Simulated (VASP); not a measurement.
A run of VASP 6.6.1:

Contents of INCAR:

```
  PREC = Accurate
  ENCUT = 410
  EDIFF = 1E-6
  ISMEAR = 0
  SIGMA = 0.1
  LREAL = False
  LASPH = True
  NELM = 120
  ALGO = Normal
  ISIF = 2
  LWAVE = False
  LCHARG = False
  LDIPOL = True
  IDIPOL = 3
  DIPOL = 0.5 0.5 0.500
  GGA = PE
  IVDW = 12
  NBANDS = 20
  GGA_COMPAT = False
  NELMDL = -8
```

File KPOINTS:

```
Automatic mesh
0
Gamma
  12 12 1
```

POSCAR

```
GeS2
1.0
    3.5207951919      0.0000000000      0.0000000000
   -1.7603975959      2.9039029312      0.0000000000
    0.0000000000      0.0000000000     32.0000000000
Ge S
1 2
Direct
    0.0007328894      0.0014657787      0.5000000000
    0.3329668887      0.6659337773      0.5477686716
    0.3329668887      0.6659337773      0.4522313284
```

Potentials or basis: VASP PAW PBE potentials, release 64 (Ge_d, S).

The run is started by

```console
$ cat potpaw_PBE.64/Ge_d/POTCAR potpaw_PBE.64/S/POTCAR > POTCAR
$ mpirun -np 1 vasp_std > vasp.out
```

Hardware: 1 thread of Intel Xeon 8481C, with other jobs on the host.

**Question.** How long does it take, and how much memory?

**Answer.** Wall time 6 min on 1 thread of Intel Xeon 8481C, on a shared host, peak memory 0.45 GiB. Counts: scf iterations 22, k points 43.
